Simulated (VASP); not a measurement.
# BN (P6_3mc) in VASP: further runs, part 2 of 2

VASP 6.6.1. Earlier steps stand in the parts before.

### Step 3. Relaxation of the atoms, PBEsol (strained cell)

Contents of INCAR:

```
PREC     = Accurate       # precision mode
ENCUT    = 520            # plane-wave cutoff, eV
EDIFF    = 1E-7           # SCF threshold, eV
ISMEAR   = 0              # smearing method
SIGMA    = 0.02           # smearing width, eV
LREAL    = F              # projectors in reciprocal space
LASPH    = T              # aspherical terms in the spheres
NELM     = 120            # most SCF steps
ALGO     = Normal         # electronic algorithm
ISIF     = 2              # what is computed and relaxed
LWAVE    = F              # write WAVECAR
LCHARG   = F              # write CHGCAR
GGA      = PS             # functional
IBRION   = 2              # ionic algorithm
NSW      = 60             # ionic steps
EDIFFG   = -0.002         # ionic threshold
GGA_COMPAT= F            
NELMIN   = 4
```

Contents of KPOINTS:

```
regular mesh
0
Gamma
  9 9 6
```

Contents of POSCAR:

```
BN
1.0
    2.5385370396      0.0000000000      0.0000000000
   -1.2692685198      2.1984375648      0.0000000000
    0.0000000000      0.0000000000      4.2656941373
B N
2 2
Direct
    0.3333333333      0.6666666667     -0.0002814119
    0.6666666667      0.3333333333      0.4997185881
    0.3333333333      0.6666666667      0.3742814119
    0.6666666667      0.3333333333      0.8742814119
```

Potentials or basis: VASP PAW PBE potentials, release 64 (B, N).

The run is started by

```
cat potpaw_PBE.64/B/POTCAR potpaw_PBE.64/N/POTCAR > POTCAR
mpirun -np 1 vasp_std > vasp.out
```

OUTCAR:

```text
PREC = Accurate
   ENCUT = 520
   EDIFF = 1E-7
   ISMEAR = 0
   LREAL = F
   LASPH = T
   NELM = 120
   ISIF = 2
   GGA = PS
   IBRION = 2
   NSW = 60
   EDIFFG = -0.002
   NELMIN = 4

 ion  position               nearest neighbor table
   1  0.333  0.667  1.000-   4 1.56   4 1.56   4 1.56   3 1.60
   2  0.667  0.333  0.500-   3 1.56   3 1.56   3 1.56   4 1.60
   3  0.333  0.667  0.374-   2 1.56   2 1.56   2 1.56   1 1.60
   4  0.667  0.333  0.874-   1 1.56   1 1.56   1 1.56   2 1.60

  LATTYP: Found a hexagonal cell.
 ALAT       =     2.5385370396
 C/A-ratio  =     1.6803749840

  Lattice vectors:

 A1 = (   2.5385370396,   0.0000000000,   0.0000000000)
 A2 = (  -1.2692685198,   2.1984375648,   0.0000000000)
 A3 = (   0.0000000000,   0.0000000000,   4.2656941373)

Analysis of symmetry for initial positions (statically):
=====================================================================
 Subroutine PRICEL returns:
 Original cell was already a primitive cell.

 Routine SETGRP: Setting up the symmetry group for a
 hexagonal supercell.

 Subroutine GETGRP returns: Found 12 space group operations
 (whereof  6 operations were pure point group operations)
 out of a pool of 24 trial point group operations.

The static configuration has the point symmetry C_3v.
 The point group associated with its full space group is C_6v.

Analysis of symmetry for dynamics (positions and initial velocities):
=====================================================================
 Subroutine PRICEL returns:
 Original cell was already a primitive cell.

 Routine SETGRP: Setting up the symmetry group for a
 hexagonal supercell.

 Subroutine GETGRP returns: Found 12 space group operations
 (whereof  6 operations were pure point group operations)
 out of a pool of 24 trial point group operations.

The dynamic configuration has the point symmetry C_3v.
 The point group associated with its full space group is C_6v.

 Subroutine INISYM returns: Found 12 space group operations
 (whereof  6 operations are pure point group operations),
 and found     1 'primitive' translations

----------------------------------------------------------------------------------------

                                     Primitive cell

  volume of cell :      23.8061

  direct lattice vectors                    reciprocal lattice vectors
     2.538537040  0.000000000  0.000000000     0.393927677  0.227434251  0.000000000
    -1.269268520  2.198437565  0.000000000     0.000000000  0.454868501  0.000000000
     0.000000000  0.000000000  4.265694137     0.000000000  0.000000000  0.234428435

  length of vectors
     2.538537040  2.538537040  4.265694137     0.454868501  0.454868501  0.234428435

  position of ions in fractional coordinates (direct lattice)
     0.333333333  0.666666667  0.999718588
     0.666666667  0.333333333  0.499718588
     0.333333333  0.666666667  0.374281412
     0.666666667  0.333333333  0.874281412

  ion indices of the primitive-cell ions
   primitive index   ion index
                 1           1
                 2           2
                 3           3
                 4           4

----------------------------------------------------------------------------------------

 KPOINTS: regular mesh

[... 55 lines left out ...]
   NGX,Y,Z   is equivalent  to a cutoff of  13.10, 13.10, 12.47 a.u.
   NGXF,Y,Z  is equivalent  to a cutoff of  26.20, 26.20, 24.94 a.u.
 SYSTEM =  unknown system
   PREC   = accura    normal or accurate (medium, high low for compatibility)
   ISTART =      0    job   : 0-new  1-cont  2-samecut
   ICHARG =      2    charge: 1-file 2-atom 10-const
   ISPIN  =      1    spin polarized calculation?
   LNONCOLLINEAR =      F non collinear calculations
   LSORBIT =      F    spin-orbit coupling
   LASPH  =      T    aspherical Exc in radial PAW
   ENCUT  =  520.0 eV  38.22 Ry    6.18 a.u.   4.72  4.72  7.93*2*pi/ulx,y,z
   NELM   =    120;   NELMIN=  4; NELMDL= -5     # of ELM steps
   EDIFF  = 0.1E-06   stopping-criterion for ELM
   LREAL  =      F    real-space projection
   EDIFFG = -.2E-02   stopping-criterion for IOM
   NSW    =     60    number of steps for IOM
   IBRION =      2    ionic relax: 0-MD 1-quasi-New 2-CG
   NFREE  =      1    steps in history (QN), initial steepest desc. (CG)
   ISIF   =      2    stress and relaxation
   ISYM   =      2    0-nonsym 1-usesym 2-fastsym
   POTIM  = 0.5000    time-step for ionic-motion
   TEBEG  =    0.0;   TEEND  =   0.0 temperature during run
   PSTRESS=    0.0 pullay stress
   NELECT =      16.0000    total number of electrons
   NUPDOWN=      -1.0000    fix difference up-down
   EMIN   =  10.00;   EMAX   =-10.00  energy-range for DOS
   EFERMI =   0.00;   METHOD = LEGACY
   ISMEAR =     0;   SIGMA  =   0.02  broadening in eV -4-tet -1-fermi 0-gaus
   EFERMI_NEDOS =   21; number of points for ismear=-14 and -15
   IALGO  =     38    algorithm
   IMIX   =      4    mixing-type and parameters
     AMIX     =   0.40;   BMIX     =  1.00
     AMIX_MAG =   1.60;   BMIX_MAG =  1.00
  volume/ion in A,a.u.               =       5.95        40.16
  Fermi-wavevector in a.u.,A,eV,Ry     =   1.434011  2.709887 27.978837  2.056387
  Thomas-Fermi vector in A             =   2.553466
   LORBIT       =      0    0 simple, 1 ext, 2 COOP (PROOUT), +10 PAW based schemes
   GGA     = PS    functional components
   LHFCALC =     F    Hartree Fock is set to
   AEXX    =    0.0000 exact exchange contribution
   IVDW    =     0    specifies the selected vdW correction
   LEPSILON=     F    determine dielectric tensor
   LRPA    =     F    only Hartree local field effects (RPA)
 conjugate gradient relaxation of ions
 non-spin polarized calculation
 Gauss-broadening in eV      SIGMA  =   0.02
  energy-cutoff  :      520.00
  volume of cell :       23.81
 maximum number of plane-waves:       652
 NGX is ok and might be reduce to    20

--------------------------------------- Ionic step        1  -------------------------------------------

 number of electron      16.0000000 magnetization

 Free energy of the ion-electron system (eV)
  ---------------------------------------------------
  ext. energy  EPLUGINS =         0.00000000
  ---------------------------------------------------
  free energy    TOTEN  =       -36.61097249 eV

  energy without entropy =      -36.61097249  energy(sigma->0) =      -36.61097249

------------------------ aborting loop because EDIFF is reached ----------------------------------------

  FORCE on cell =-STRESS in cart. coord.  units (eV):
  Direction    XX          YY          ZZ          XY          YZ          ZX
  --------------------------------------------------------------------------------------
  -------------------------------------------------------------------------------------
  Total        0.1222061      0.1222061     -2.1094894      0.0000000      0.0000000      0.0000000
  in kB        8.2246281      8.2246281   -141.9713039      0.0000000      0.0000000      0.0000000
  external PRESSURE =     -41.8406826 kB  Pullay stress =       0.0000000 kB
[... 63 lines left out ...]
--------------------------------------- Ionic step        3  -------------------------------------------

 number of electron      16.0000000 magnetization

 Free energy of the ion-electron system (eV)
  ---------------------------------------------------
  ext. energy  EPLUGINS =         0.00000000
  ---------------------------------------------------
  free energy    TOTEN  =       -36.61097751 eV

  energy without entropy =      -36.61097751  energy(sigma->0) =      -36.61097751

 E-fermi :   7.5992     XC(G=0): -12.9712

 val. band max:        7.4439364316   @ k =   0.0000   0.0000   0.0000
 cond. band min:      12.3539334552   @ k =   0.3333   0.3333   0.0000
 fundamental gap:      4.9099970236
 Fermi energy:         7.5991595160

 k-point     1 :       0.0000    0.0000    0.0000
  band No.  band energies     occupation
      1     -12.9175      2.00000
      2      -8.8878      2.00000
      3      -3.5475      2.00000
      4       5.4378      2.00000
      5       5.4378      2.00000
      6       7.1040      2.00000
      7       7.4439      2.00000
      8       7.4439      2.00000
      9      15.4208      0.00000
     10      15.8632      0.00000
     11      15.8632      0.00000
     12      17.1371      0.00000
[... 331 lines left out ...]
 k-point    24 :       0.3333    0.3333    0.1667
  band No.  band energies     occupation
      1      -7.5101      2.00000
      2      -7.5101      2.00000
      3      -1.6538      2.00000
      4      -0.3861      2.00000
      5      -0.3861      2.00000
      6       1.4562      2.00000
      7       2.7816      2.00000
      8       2.7816      2.00000
      9      13.0687      0.00000
     10      18.9366      0.00000
     11      18.9366      0.00000
     12      20.7578      0.00000

 [... further k-points ...]
[... 5 lines left out ...]
  --------------------------------------------------------------------------------------
  -------------------------------------------------------------------------------------
  Total        0.1204034      0.1204034     -2.1116393      0.0000000      0.0000000      0.0000000
  in kB        8.1032981      8.1032981   -142.1159944      0.0000000      0.0000000      0.0000000
  external PRESSURE =     -41.9697994 kB  Pullay stress =       0.0000000 kB
[... 19 lines left out ...]
  FREE ENERGIE OF THE ION-ELECTRON SYSTEM (eV)
  ---------------------------------------------------
  free  energy   TOTEN  =       -36.6109775129 eV

  energy  without entropy=      -36.6109775129  energy(sigma->0) =      -36.61097751

 reached required accuracy - stopping structural energy minimisation
```

Run time: 36 s. Hardware: 1 thread of Intel Xeon 8259CL, shared host; peak memory 0.14 GiB.

What came out:

```yaml
Free_energy: -36.6110 eV
Energy_gained_by_relaxing: 0.0 meV/atom
Ionic_steps: 3
Pressure_after_relaxing: -4.2 GPa
Band_gap_on_the_k_mesh: 4.91 eV (least direct gap 7.98 eV)
```

Final structure:
```xyz
4
Lattice="2.5385 0.0000 0.0000 -1.2693 2.1984 0.0000 0.0000 0.0000 4.2657" Properties=species:S:1:pos:R:3 pbc="T T T"
B     0.0000    1.4656    4.2647
B     1.2693    0.7328    2.1319
N     0.0000    1.4656    1.5963
N     1.2693    0.7328    3.7292
```

Caveat: the cell differs from its parent crystal (strained cell); the PAW data sets were made with another functional, which shifts forces and pressure a little.

### Step 4. Relaxation of the atoms, PBEsol (strained cell)

INCAR is that of step 3.

Contents of KPOINTS:

```
Automatic mesh
0
Gamma
  9 9 6
```

Contents of POSCAR:

```
BN
1.0
    2.5856764358      0.0000000000      0.0000000000
   -1.2928382179      2.2392614793      0.0000000000
    0.0000000000      0.0000000000      4.2656941373
B N
2 2
Direct
    0.3333333333      0.6666666667     -0.0002373567
    0.6666666667      0.3333333333      0.4997626433
    0.3333333333      0.6666666667      0.3742373567
    0.6666666667      0.3333333333      0.8742373567
```

Potentials or basis: VASP PAW PBE potentials, release 64 (B, N).

The run is started by

```
cat potpaw_PBE.64/B/POTCAR potpaw_PBE.64/N/POTCAR > POTCAR
mpirun -np 1 vasp_std > vasp.out
```

OUTCAR:

```text
PREC = Accurate
   ENCUT = 520
   EDIFF = 1E-7
   ISMEAR = 0
   LREAL = F
   LASPH = T
   NELM = 120
   ISIF = 2
   GGA = PS
   IBRION = 2
   NSW = 60
   EDIFFG = -0.002
   NELMIN = 4

 ion  position               nearest neighbor table
   1  0.333  0.667  1.000-   4 1.59   4 1.59   4 1.59   3 1.60
   2  0.667  0.333  0.500-   3 1.59   3 1.59   3 1.59   4 1.60
   3  0.333  0.667  0.374-   2 1.59   2 1.59   2 1.59   1 1.60
   4  0.667  0.333  0.874-   1 1.59   1 1.59   1 1.59   2 1.60

  LATTYP: Found a hexagonal cell.
 ALAT       =     2.5856764358
 C/A-ratio  =     1.6497401137

  Lattice vectors:

 A1 = (   2.5856764358,   0.0000000000,   0.0000000000)
 A2 = (  -1.2928382179,   2.2392614793,   0.0000000000)
 A3 = (   0.0000000000,   0.0000000000,   4.2656941373)

Analysis of symmetry for initial positions (statically):
=====================================================================
 Subroutine PRICEL returns:
 Original cell was already a primitive cell.

 Routine SETGRP: Setting up the symmetry group for a
 hexagonal supercell.

 Subroutine GETGRP returns: Found 12 space group operations
 (whereof  6 operations were pure point group operations)
 out of a pool of 24 trial point group operations.

The static configuration has the point symmetry C_3v.
 The point group associated with its full space group is C_6v.
[... 177 lines left out ...]
  in kB     -177.0591485   -177.0591485   -156.7510365      0.0000000      0.0000000      0.0000000
  external PRESSURE =    -170.2897778 kB  Pullay stress =       0.0000000 kB
[... 63 lines left out ...]
--------------------------------------- Ionic step        3  -------------------------------------------

 number of electron      16.0000000 magnetization

 Free energy of the ion-electron system (eV)
  ---------------------------------------------------
  ext. energy  EPLUGINS =         0.00000000
  ---------------------------------------------------
  free energy    TOTEN  =       -36.56371633 eV

  energy without entropy =      -36.56371633  energy(sigma->0) =      -36.56371633

 E-fermi :   7.1090     XC(G=0): -12.7914

 val. band max:        6.9681479638   @ k =   0.0000   0.0000   0.0000
 cond. band min:      12.0220360740   @ k =   0.3333   0.3333   0.0000
 fundamental gap:      5.0538881102
 Fermi energy:         7.1089626456

 k-point     1 :       0.0000    0.0000    0.0000
  band No.  band energies     occupation
      1     -12.9488      2.00000
      2      -8.9275      2.00000
      3      -3.6126      2.00000
      4       4.9106      2.00000
      5       4.9106      2.00000
      6       6.7337      2.00000
      7       6.9681      2.00000
      8       6.9681      2.00000
      9      15.0842      0.00000
     10      15.0842      0.00000
     11      15.3229      0.00000
     12      15.8699      0.00000
[... 331 lines left out ...]
 k-point    24 :       0.3333    0.3333    0.1667
  band No.  band energies     occupation
      1      -7.8167      2.00000
      2      -7.8167      2.00000
      3      -1.7814      2.00000
      4      -0.6446      2.00000
      5      -0.6446      2.00000
      6       1.3602      2.00000
      7       2.4895      2.00000
      8       2.4895      2.00000
      9      12.7356      0.00000
     10      18.4309      0.00000
     11      18.4309      0.00000
     12      20.0303      0.00000

 [... further k-points ...]
[... 5 lines left out ...]
  --------------------------------------------------------------------------------------
  -------------------------------------------------------------------------------------
  Total       -2.7283795     -2.7283795     -2.4132501     -0.0000000      0.0000000      0.0000000
  in kB     -176.9891551   -176.9891551   -156.5468081     -0.0000000      0.0000000      0.0000000
  external PRESSURE =    -170.1750394 kB  Pullay stress =       0.0000000 kB
[... 19 lines left out ...]
  FREE ENERGIE OF THE ION-ELECTRON SYSTEM (eV)
  ---------------------------------------------------
  free  energy   TOTEN  =       -36.5637163273 eV

  energy  without entropy=      -36.5637163273  energy(sigma->0) =      -36.56371633

 reached required accuracy - stopping structural energy minimisation
```

Run time: 41 s. Hardware: 1 thread of Intel Xeon 8259CL, shared host; peak memory 0.13 GiB.

What came out:

```yaml
Free_energy: -36.5637 eV
Energy_gained_by_relaxing: 0.0 meV/atom
Ionic_steps: 3
Pressure_after_relaxing: -17.0 GPa
Band_gap_on_the_k_mesh: 5.05 eV (least direct gap 7.96 eV)
```

Final structure:
```cif
data_structure
_symmetry_space_group_name_H-M 'P 1'
_symmetry_Int_Tables_number 1
_cell_length_a 2.5857
_cell_length_b 2.5857
_cell_length_c 4.2657
_cell_angle_alpha 90.000
_cell_angle_beta 90.000
_cell_angle_gamma 120.000
_cell_volume 24.70
loop_
_atom_site_label
_atom_site_type_symbol
_atom_site_fract_x
_atom_site_fract_y
_atom_site_fract_z
_atom_site_occupancy
B1 B 0.33333 0.66667 0.99959 1
B2 B 0.66667 0.33333 0.49959 1
N1 N 0.33333 0.66667 0.37441 1
N2 N 0.66667 0.33333 0.87441 1
```

Caveat: the cell differs from its parent crystal (strained cell); the PAW data sets were made with another functional, which shifts forces and pressure a little. A k mesh can miss the band edges.

### Step 5. Summary

| cell | gap on the mesh (eV) | pressure (GPa) |
| --- | --- | --- |
| atoms relaxed from a = 2.538, b = 2.538, c = 4.266 Å, angles 90.0, 90.0, 120.0°, 4 atoms | 4.91 | -4.2 |
| atoms relaxed from a = 2.539, b = 2.539, c = 4.266 Å, angles 90.0, 90.0, 120.0°, 4 atoms | 4.91 | -4.2 |
| atoms relaxed from a = 2.586, b = 2.586, c = 4.266 Å, angles 90.0, 90.0, 120.0°, 4 atoms | 5.05 | -17.0 |

Alike in all rows: task relaxation of the atoms; level PBEsol; potentials or basis VASP PAW PBE potentials, release 64 (B, N); no spin polarisation; k mesh 9 × 9 × 6; cutoff (eV) 520; smearing gaussian 0.02 eV.

Caveats: the PAW data sets were made with another functional, which shifts forces and pressure a little.

Absolute energies hang on the potentials; compare differences alone.
